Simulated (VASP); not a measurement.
Crystal: SbAu2.

```
Sb Au
1.0
     5.26766    0.00000    0.00000
     0.00000    5.26766    0.00000
     0.00000    0.00000    5.26766
Sb Au
2 4
Direct
  0.00000 0.00000 0.00000
  0.50000 0.50000 0.50000
  0.25000 0.25000 0.25000
  0.25000 0.75000 0.75000
  0.75000 0.75000 0.25000
  0.75000 0.25000 0.75000
```

* Program: VASP 6.6.1
* Task: relaxation of cell and atoms
* Functional: PBE
* Potentials or basis: VASP PAW PBE potentials, release 64 (Sb, Au)
* Cutoff: 600 eV
* k mesh: 4 × 4 × 4
* Occupations: gaussian, width 0.1 eV
* Spin: no spin polarisation

At the start: pressure 41.3 GPa; volume 24.36 Å³/atom.

Question: How do energy, volume and symmetry change on relaxing?

Answer: Over 5 steps the energy falls by 1019.2 meV/atom and the volume is 35.87 Å³/atom (+47.2 %); space group Pn-3m (No. 224, to 0.1 Å) before and after.

The path:
```
step  energy change (eV)  largest force (eV/Å)  pressure (GPa)  volume (Å³)
   1              0.0000                0.0000           41.32       146.17
   2             -3.1151                0.0000           -5.86       323.42
   3             -6.1090                0.0000           -0.59       218.63
   4             -6.1138                0.0000           -0.30       216.91
   5             -6.1153                0.0000            0.01       215.22
```

Final structure:
```yaml
crystal:
  lattice:
    - [5.99276, 0.00000, 0.00000]
    - [0.00000, 5.99276, 0.00000]
    - [0.00000, 0.00000, 5.99276]
  atoms:
    - { symbol: Sb, position: [0.00000, 0.00000, 0.00000] }
    - { symbol: Sb, position: [0.50000, 0.50000, 0.50000] }
    - { symbol: Au, position: [0.25000, 0.25000, 0.25000] }
    - { symbol: Au, position: [0.25000, 0.75000, 0.75000] }
    - { symbol: Au, position: [0.75000, 0.75000, 0.25000] }
    - { symbol: Au, position: [0.75000, 0.25000, 0.75000] }
```

Caveat: the volume moved by over 15 % at a fixed basis, so the end points are rough.

Time and hardware: the PBE cell relaxation behind this (6 atoms in its input) took 1.9 min (wall time) on one MPI rank of AMD EPYC 9R45 (Zen 5). Launch command: `mpirun -np 1 vasp_std > vasp.out`. The host was shared with other jobs, which can slow a run.
